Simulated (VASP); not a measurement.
# Na3Ga16 (a cell with a defect) in VASP: notebook

The runs below take Na3Ga16 (a cell with a defect) through single point, with PBE.

All numbers are computed with VASP 6.6.1; they aren't measurements. Logs are shortened: lines on timing, memory, paths and dates and some standing lists are left out, and cuts for length are marked.

## (1) The cell of the first run

The cell holds a defect, 19 atoms: a = 8.403 Å, b = 8.403 Å, c = 6.310 Å, α = 70.55°, β = 70.55°, γ = 90.00°.

## (2) Single point, PBE

File INCAR:

```
SYSTEM = Na3Ga16
  ALGO = Normal
  EDIFF = 1E-6
  ENCUT = 400
  GGA = PE
  GGA_COMPAT = .False.
  ISIF = 2
  ISMEAR = 0
  LASPH = .True.
  LCHARG = .False.
  LREAL = .False.
  LWAVE = .False.
  NBANDS = 130
  NELM = 120
  PREC = Accurate
  SIGMA = 0.1
```

File KPOINTS:

```
k-points
0
Gamma
  2 2 3
  0 0 0
```

File POSCAR:

```
Na3Ga16
1.0
    0.0000000000      8.4027300000      0.0000003800
    8.4027300000      0.0000000000      0.0000003800
    2.1006827500      2.1006827500     -5.5663368100
Ga Na
16 3
Direct
    0.2241547268      0.2169498065      0.2113666865
    0.3203627001      0.3165119278      0.7769458424
    0.3683362697      0.1167833815      0.5327742976
    0.1176737617      0.3700634017      0.5188994637
    0.1516761099      0.6779107979      0.2257821181
    0.2654120541      0.8019794554      0.7807695714
    0.3715368590      0.6331530242      0.4973864278
    0.1498008659      0.8928423536      0.4290023183
    0.6792259651      0.1854683411      0.2221842427
    0.7747949602      0.2794648710      0.7895229036
    0.8827590696      0.1324501819      0.4786581331
    0.6321222472      0.3859762923      0.4671164314
    0.7319001696      0.7074796538      0.2254007599
    0.8431211434      0.8278361111      0.7783491698
    0.8494680207      0.6054245967      0.5757545154
    0.6254543625      0.8756641158      0.5098018081
    0.0107899372      0.0276931341      0.0024849403
   -0.0105980844      0.4727018669     -0.0008340897
    0.5026251146     -0.3540129066      0.0033893128
```

Potentials or basis: VASP PAW PBE potentials, release 64 (Ga_d, Na_pv).

Launch:

```
cat potpaw_PBE.64/Ga_d/POTCAR potpaw_PBE.64/Na_pv/POTCAR > POTCAR
mpirun -np 1 vasp_std > vasp.out
```

OUTCAR:

```text
SYSTEM = Na3Ga16
   EDIFF = 1E-6
   ENCUT = 400
   GGA = PE
   ISIF = 2
   ISMEAR = 0
   LASPH = .True.
   LREAL = .False.
   NELM = 120
   PREC = Accurate

 ion  position               nearest neighbor table
   1  0.224  0.217  0.211-   2 2.42   8 2.58   4 2.59   3 2.61  11 2.75
   2  0.320  0.317  0.777-   1 2.42   3 2.58   7 2.60  12 2.62   4 2.67
   3  0.368  0.117  0.533-   6 2.56   2 2.58   1 2.61   9 2.61
   4  0.118  0.370  0.519-   5 2.58   1 2.59   2 2.67  10 2.77
   5  0.152  0.678  0.226-   6 2.48   8 2.54   4 2.58  15 2.66   7 2.86
   6  0.265  0.802  0.781-   5 2.48   3 2.56   7 2.58   8 2.60  16 2.88
   7  0.372  0.633  0.497-   6 2.58   2 2.60   5 2.86   8 2.89  13 2.89
   8  0.150  0.893  0.429-   5 2.54   1 2.58   6 2.60  14 2.69   7 2.89
   9  0.679  0.185  0.222-  10 2.41  16 2.57  12 2.59   3 2.61  11 2.67
  10  0.775  0.279  0.790-   9 2.41  11 2.57  15 2.59  12 2.61   4 2.77
  11  0.883  0.132  0.479-  14 2.57  10 2.57   9 2.67   1 2.75
  12  0.632  0.386  0.467-   9 2.59  13 2.59  10 2.61   2 2.62
  13  0.732  0.707  0.225-  14 2.49  16 2.58  12 2.59  15 2.61   7 2.89
  14  0.843  0.828  0.778-  13 2.49  11 2.57  15 2.58   8 2.69  16 2.83
  15  0.849  0.605  0.576-  14 2.58  10 2.59  13 2.61   5 2.66
  16  0.625  0.876  0.510-   9 2.57  13 2.58  14 2.83   6 2.88
  17  0.011  0.028  0.002-
  18  0.989  0.473  0.999-
  19  0.503  0.646  0.003-

  LATTYP: Found a base centered monoclinic cell.
 ALAT       =    11.8832547270
 B/A-ratio  =     1.0000000000
 C/A-ratio  =     0.5309575708
 COS(beta)  =    -0.4708474152

  Lattice vectors:

 A1 = (   0.0000000000,  -8.4027300000,  -0.0000003800)
 A2 = (  -8.4027300000,   0.0000000000,  -0.0000003800)
 A3 = (   2.1006827500,   2.1006827500,  -5.5663368100)

Analysis of symmetry for initial positions (statically):
=====================================================================
 Subroutine PRICEL returns:
 Original cell was already a primitive cell.

 Routine SETGRP: Setting up the symmetry group for a
 base centered monoclinic supercell.

 Subroutine GETGRP returns: Found  1 space group operations
 (whereof  1 operations were pure point group operations)
 out of a pool of  4 trial point group operations.

The static configuration has the point symmetry C_1 .

Analysis of symmetry for dynamics (positions and initial velocities):
=====================================================================
 Subroutine PRICEL returns:
 Original cell was already a primitive cell.

 Routine SETGRP: Setting up the symmetry group for a
 base centered monoclinic supercell.

 Subroutine GETGRP returns: Found  1 space group operations
 (whereof  1 operations were pure point group operations)
 out of a pool of  4 trial point group operations.

The dynamic configuration has the point symmetry C_1 .

 Subroutine INISYM returns: Found  1 space group operations
 (whereof  1 operations are pure point group operations),
 and found     1 'primitive' translations

----------------------------------------------------------------------------------------

                                     Primitive cell

  volume of cell :     393.0161

  direct lattice vectors                    reciprocal lattice vectors
     0.000000000  8.402730000  0.000000380    -0.000000002  0.119008939  0.044912845
     8.402730000  0.000000000  0.000000380     0.119008939 -0.000000002  0.044912845
     2.100682750  2.100682750 -5.566336810     0.000000008  0.000000008 -0.179651358

  length of vectors
     8.402730000  8.402730000  6.309504062     0.127201774  0.127201774  0.179651358

  position of ions in fractional coordinates (direct lattice)
     0.224154727  0.216949806  0.211366686
     0.320362700  0.316511928  0.776945842
     0.368336270  0.116783381  0.532774298
     0.117673762  0.370063402  0.518899464
     0.151676110  0.677910798  0.225782118
     0.265412054  0.801979455  0.780769571
[... 11 lines left out ...]
     0.989401916  0.472701867  0.999165910
     0.502625115  0.645987093  0.003389313

  ion indices of the primitive-cell ions
   primitive index   ion index
                 1           1
                 2           2
                 3           3
                 4           4
                 5           5
                 6           6
[... 11 lines left out ...]
                18          18
                19          19

----------------------------------------------------------------------------------------

 KPOINTS: k-points

Automatic generation of k-mesh.
 Grid dimensions read from file:
 generate k-points for:    2    2    3

 Generating k-lattice:

  Cartesian coordinates                     Fractional coordinates (reciprocal lattice)
    -0.000000001  0.059504470  0.022456422     0.500000000  0.000000000  0.000000000
     0.059504470 -0.000000001  0.022456422     0.000000000  0.500000000  0.000000000
     0.000000003  0.000000003 -0.059883786     0.000000000  0.000000000  0.333333333

  Length of vectors
     0.063600887  0.063600887  0.059883786

  Shift w.r.t. Gamma in fractional coordinates (k-lattice)
     0.000000000  0.000000000  0.000000000

 Subroutine IBZKPT returns following result:
 ===========================================

 Found      8 irreducible k-points:

 Following reciprocal coordinates:
            Coordinates               Weight
  0.000000  0.000000  0.000000      1.000000
  0.500000  0.000000 -0.000000      1.000000
  0.000000  0.500000 -0.000000      1.000000
  0.500000  0.500000 -0.000000      1.000000
  0.000000  0.000000  0.333333      2.000000
  0.500000  0.000000  0.333333      2.000000
 -0.000000  0.500000 -0.333333      2.000000
  0.500000  0.500000  0.333333      2.000000
   k-points           NKPTS =      8   k-points in BZ     NKDIM =      8   number of bands    NBANDS=    130
   number of dos      NEDOS =    301   number of ions     NIONS =     19
   total plane-waves  NPLWV = 131712
   dimension x,y,z NGX =    56 NGY =   56 NGZ =   42
   dimension x,y,z NGXF=   112 NGYF=  112 NGZF=   84
   ions per type =              16   3
   NGX,Y,Z   is equivalent  to a cutoff of  11.08, 11.08, 11.07 a.u.
   NGXF,Y,Z  is equivalent  to a cutoff of  22.16, 22.16, 22.13 a.u.
 SYSTEM =  Na3Ga16
   PREC   = accura    normal or accurate (medium, high low for compatibility)
   ISTART =      0    job   : 0-new  1-cont  2-samecut
   ICHARG =      2    charge: 1-file 2-atom 10-const
   ISPIN  =      1    spin polarized calculation?
   LNONCOLLINEAR =      F non collinear calculations
   LSORBIT =      F    spin-orbit coupling
   LASPH  =      T    aspherical Exc in radial PAW
   ENCUT  =  400.0 eV  29.40 Ry    5.42 a.u.  13.70 13.70 10.29*2*pi/ulx,y,z
   NELM   =    120;   NELMIN=  2; NELMDL= -5     # of ELM steps
   EDIFF  = 0.1E-05   stopping-criterion for ELM
   LREAL  =      F    real-space projection
   EDIFFG = 0.1E-04   stopping-criterion for IOM
   NSW    =      0    number of steps for IOM
   IBRION =     -1    ionic relax: 0-MD 1-quasi-New 2-CG
   NFREE  =      0    steps in history (QN), initial steepest desc. (CG)
   ISIF   =      2    stress and relaxation
   ISYM   =      2    0-nonsym 1-usesym 2-fastsym
   POTIM  = 0.5000    time-step for ionic-motion
   TEBEG  =    0.0;   TEEND  =   0.0 temperature during run
   PSTRESS=    0.0 pullay stress
   NELECT =     229.0000    total number of electrons
   NUPDOWN=      -1.0000    fix difference up-down
   EMIN   =  10.00;   EMAX   =-10.00  energy-range for DOS
   EFERMI =   0.00;   METHOD = LEGACY
   ISMEAR =     0;   SIGMA  =   0.10  broadening in eV -4-tet -1-fermi 0-gaus
   EFERMI_NEDOS =   21; number of points for ismear=-14 and -15
   IALGO  =     38    algorithm
   IMIX   =      4    mixing-type and parameters
     AMIX     =   0.40;   BMIX     =  1.00
     AMIX_MAG =   1.60;   BMIX_MAG =  1.00
  volume/ion in A,a.u.               =      20.69       139.59
  Fermi-wavevector in a.u.,A,eV,Ry     =   1.367361  2.583938 25.438491  1.869676
  Thomas-Fermi vector in A             =   2.493420
   LORBIT       =      0    0 simple, 1 ext, 2 COOP (PROOUT), +10 PAW based schemes
   GGA     = PE    functional components
   LHFCALC =     F    Hartree Fock is set to
   AEXX    =    0.0000 exact exchange contribution
   IVDW    =     0    specifies the selected vdW correction
   LEPSILON=     F    determine dielectric tensor
   LRPA    =     F    only Hartree local field effects (RPA)
 non-spin polarized calculation
 Gauss-broadening in eV      SIGMA  =   0.10
  energy-cutoff  :      400.00
  volume of cell :      393.02
 maximum number of plane-waves:      7168
 NGX is ok and might be reduce to    56
   NGX = 27   NGY = 27   NGZ = 21

 number of electron     228.9999980 magnetization

 Free energy of the ion-electron system (eV)
  ---------------------------------------------------
  ext. energy  EPLUGINS =         0.00000000
  ---------------------------------------------------
  free energy    TOTEN  =       -50.93047582 eV

  energy without entropy =      -50.88738960  energy(sigma->0) =      -50.90893271

 E-fermi :   4.0603     XC(G=0):  -9.9345

 val. band max:        4.0280894495   @ k =   0.5000   0.0000   0.3333
 cond. band min:       4.0784030239   @ k =   0.5000   0.5000  -0.0000
 fundamental gap:      0.0503135744
 Fermi energy:         4.0602598419

 k-point     1 :       0.0000    0.0000    0.0000
  band No.  band energies     occupation
      1     -20.2170      2.00000
      2     -20.2112      2.00000
      3     -20.2051      2.00000
      4     -20.1985      2.00000
      5     -20.1891      2.00000
      6     -20.1854      2.00000
[... 118 lines left out ...]
    125       6.1032      0.00000
    126       6.3416      0.00000

 k-point     2 :       0.5000    0.0000   -0.0000
  band No.  band energies     occupation
      1     -20.2169      2.00000
      2     -20.2112      2.00000
      3     -20.2051      2.00000
      4     -20.1985      2.00000
      5     -20.1891      2.00000
      6     -20.1854      2.00000
[... 118 lines left out ...]
    125       7.1936      0.00000
    126       7.8610      0.00000

 k-point     3 :       0.0000    0.5000   -0.0000
  band No.  band energies     occupation
      1     -20.2169      2.00000
      2     -20.2106      2.00000
      3     -20.2051      2.00000
      4     -20.1985      2.00000
      5     -20.1897      2.00000
      6     -20.1855      2.00000
[... 118 lines left out ...]
    125       7.2019      0.00000
    126       7.6060      0.00000

 k-point     4 :       0.5000    0.5000   -0.0000
  band No.  band energies     occupation
      1     -20.2169      2.00000
      2     -20.2106      2.00000
      3     -20.2050      2.00000
      4     -20.1985      2.00000
      5     -20.1897      2.00000
      6     -20.1854      2.00000
[... 118 lines left out ...]
    125       7.6061      0.00000
    126       7.7099      0.00000

 k-point     5 :       0.0000    0.0000    0.3333
  band No.  band energies     occupation
      1     -20.2170      2.00000
      2     -20.2112      2.00000
      3     -20.2052      2.00000
      4     -20.1985      2.00000
      5     -20.1892      2.00000
      6     -20.1855      2.00000
[... 118 lines left out ...]
    125       6.7894      0.00000
    126       6.9228      0.00000

 k-point     6 :       0.5000    0.0000    0.3333
  band No.  band energies     occupation
      1     -20.2170      2.00000
      2     -20.2112      2.00000
      3     -20.2051      2.00000
      4     -20.1985      2.00000
      5     -20.1891      2.00000
      6     -20.1854      2.00000
[... 118 lines left out ...]
    125       7.1063      0.00000
    126       7.3040      0.00000

 k-point     7 :      -0.0000    0.5000   -0.3333
  band No.  band energies     occupation
      1     -20.2170      2.00000
      2     -20.2106      2.00000
      3     -20.2051      2.00000
      4     -20.1985      2.00000
      5     -20.1897      2.00000
      6     -20.1854      2.00000
[... 118 lines left out ...]
    125       7.0762      0.00000
    126       7.4511      0.00000

 k-point     8 :       0.5000    0.5000    0.3333
  band No.  band energies     occupation
      1     -20.2170      2.00000
      2     -20.2106      2.00000
      3     -20.2050      2.00000
      4     -20.1985      2.00000
      5     -20.1897      2.00000
      6     -20.1854      2.00000
[... 118 lines left out ...]
    125       7.0643      0.00000
    126       7.2510      0.00000
 [bands above 126 left out]

------------------------ aborting loop because EDIFF is reached ----------------------------------------

  FORCE on cell =-STRESS in cart. coord.  units (eV):
  Direction    XX          YY          ZZ          XY          YZ          ZX
  --------------------------------------------------------------------------------------
  -------------------------------------------------------------------------------------
  Total        4.3705562      0.4356327     12.0492418      0.8134220     -1.2028141     -1.1994982
  in kB       17.8170982      1.7759090     49.1201843      3.3160126     -4.9034166     -4.8898986
  external PRESSURE =      22.9043972 kB  Pullay stress =       0.0000000 kB

 VOLUME and BASIS-vectors are now :
 -----------------------------------------------------------------------------
  energy-cutoff  :      400.00
  volume of cell :      393.02
      direct lattice vectors                 reciprocal lattice vectors
     0.000000000  8.402730000  0.000000380    -0.000000002  0.119008939  0.044912845
     8.402730000  0.000000000  0.000000380     0.119008939 -0.000000002  0.044912845
     2.100682750  2.100682750 -5.566336810     0.000000008  0.000000008 -0.179651358

 POSITION                                       TOTAL-FORCE (eV/Angst)
 -----------------------------------------------------------------------------------
      2.26698      2.32753     -1.17654        -0.006803      0.013502      0.006638
      4.29168      4.32404     -4.32474         0.065515     -0.023554      0.000759
      2.10049      4.21422     -2.96560         0.061461     -0.003932     -0.002953
      4.19959      2.07882     -2.88837         0.036901      0.024647     -0.006440
      6.17060      1.74879     -1.25678         0.085747      0.072021      0.014532
      8.37897      3.87033     -4.34603         0.051325      0.042089     -0.012737
[... 11 lines left out ...]
      6.07092     10.41261     -5.56169         0.060968      0.012303     -0.002651
      5.43518      4.23054     -0.01887        -0.748277      0.013722     -0.027630
 -----------------------------------------------------------------------------------
    total drift:                                0.000235     -0.000754     -0.001845

  FREE ENERGIE OF THE ION-ELECTRON SYSTEM (eV)
  ---------------------------------------------------
  free  energy   TOTEN  =       -50.9304758204 eV

  energy  without entropy=      -50.8873895979  energy(sigma->0) =      -50.90893271
```

Wall time 7.4 min (1 thread of Intel Xeon Platinum 8259CL at 2.50GHz (Skylake/Cascade Lake), shared host); peak memory 0.46 GiB.

Results:

* Free energy: -50.9305 eV
* Pressure: 2.3 GPa
* Largest force: 0.749 eV/Å
* Band gap on the k mesh: zero (an odd number of electrons rules out a gap without spin polarisation)

Forces in eV/Å, atoms in the order of the input:
```
Ga  -0.007  0.014  0.007
Ga   0.066 -0.024  0.001
Ga   0.061 -0.004 -0.003
Ga   0.037  0.025 -0.006
Ga   0.086  0.072  0.015
Ga   0.051  0.042 -0.013
Ga   0.022 -0.019  0.041
Ga   0.043  0.006 -0.053
Ga   0.004  0.014  0.022
Ga   0.039 -0.020 -0.003
Ga   0.019 -0.015  0.023
Ga   0.017  0.017  0.009
Ga   0.107 -0.058 -0.007
Ga   0.044 -0.109 -0.026
Ga   0.008  0.013  0.068
Ga   0.095  0.028 -0.052
Na  -0.005 -0.009  0.009
Na   0.061  0.012 -0.003
Na  -0.748  0.014 -0.028
```

Stress tensor (GPa, compression positive):
```
 1.78  0.33 -0.49
 0.33  0.18 -0.49
-0.49 -0.49  4.91
```

Caveat: the k points lie up to 0.40 Å⁻¹ apart, too coarse for converged energies and pressures of a metal.

## (3) Single point, PBE

File INCAR:

```
PREC = Accurate
ENCUT = 400
EDIFF = 1E-6
ISMEAR = 0
SIGMA = 0.1
LREAL = F
LASPH = T
NELM = 120
ALGO = Normal
ISIF = 2
LWAVE = F
LCHARG = F
GGA = PE
NBANDS = 130
GGA_COMPAT = F
```

File KPOINTS:

```
regular mesh
0
Gamma
  2 2 3
```

File POSCAR:

```
Na3Ga16
1.0
    0.0000000000      8.4027300000      0.0000003800
    8.4027300000      0.0000000000      0.0000003800
    2.1006827500      2.1006827500     -5.5663368100
Ga Na
16 3
Direct
    0.2183920340      0.2097442493      0.2139860025
    0.3188393796      0.3187619048      0.7769120680
    0.3696121960      0.1203589176      0.5281137823
    0.1163299464      0.3712465033      0.5195357888
    0.1734046167      0.6851497282      0.2204534810
    0.2853237511      0.8007246982      0.7813338576
    0.3758453102      0.6371077808      0.4799322204
    0.1381838281      0.8857086206      0.4592947708
    0.6804358456      0.1830911731      0.2219927342
    0.7800009409      0.2838410024      0.7875161985
    0.8831731679      0.1336285556      0.4763805132
    0.6320854642      0.3844996201      0.4719977385
    0.7105279764      0.7123371503      0.2248574931
    0.8222020093      0.8233706771      0.7832689207
    0.8614041694      0.6124844731      0.5457417802
    0.6192651075      0.8729193365      0.5279990535
    0.0102934439      0.0187825897      0.0015004502
   -0.0094333292      0.4831970421     -0.0007965418
    0.5056524799     -0.4470556281      0.0034554183
```

Potentials or basis: VASP PAW PBE potentials, release 64 (Ga_d, Na_pv).

Launch:

```
cat potpaw_PBE.64/Ga_d/POTCAR potpaw_PBE.64/Na_pv/POTCAR > POTCAR
mpirun -np 1 vasp_std > vasp.out
```

Run time: 7.5 min. Hardware: 1 thread of Intel Xeon Platinum 8259CL at 2.50GHz (Skylake/Cascade Lake), shared host; peak memory 0.46 GiB.

Results (log left out):

```
Free energy            : -51.5869 eV
Pressure               : 1.7 GPa
Largest force          : 0.402 eV/Å
Band gap on the k mesh : zero (an odd number of electrons rules out a gap without spin polarisation)
```

Forces on the atoms (eV/Å):
```
Ga  -0.018 -0.015 -0.012
Ga   0.028 -0.011 -0.002
Ga   0.042 -0.001  0.002
Ga   0.023  0.004 -0.012
Ga   0.050  0.092  0.017
Ga   0.018  0.080 -0.006
Ga   0.003 -0.005  0.048
Ga   0.028 -0.029 -0.092
Ga   0.003  0.000  0.017
Ga   0.039  0.008 -0.002
Ga   0.011  0.001  0.009
Ga   0.011  0.008 -0.010
Ga   0.050 -0.091 -0.002
Ga   0.015 -0.089 -0.003
Ga   0.022  0.030  0.101
Ga   0.037  0.011 -0.048
Na  -0.025 -0.001  0.006
Na   0.068 -0.001 -0.004
Na  -0.402  0.008 -0.006
```

Stress tensor (GPa, compression positive):
```
 0.61  0.34 -0.47
 0.34 -0.16 -0.52
-0.47 -0.52  4.55
```

Levels at points of the mesh, in eV from the Fermi level:
```csv
k point,band 112,band 113,band 114,band 115,band 116,band 117,band 118,band 119
"(0.00, 0.00, 0.00)",-0.26,0.13,0.22,0.70,0.80,0.94,0.99,1.03
"(0.50, 0.00, 0.00)",-0.91,-0.87,-0.81,-0.71,0.32,0.47,1.29,1.34
"(0.00, 0.50, 0.00)",-0.91,-0.88,-0.82,-0.77,0.43,0.50,1.47,1.48
"(0.50, 0.50, 0.00)",-1.06,-0.93,-0.71,-0.53,-0.41,-0.05,1.71,1.82
```

Caveat: the k points lie up to 0.40 Å⁻¹ apart, too coarse for converged energies and pressures of a metal.

The gap in the log of VASP goes by the Fermi energy; the results here count the filled bands.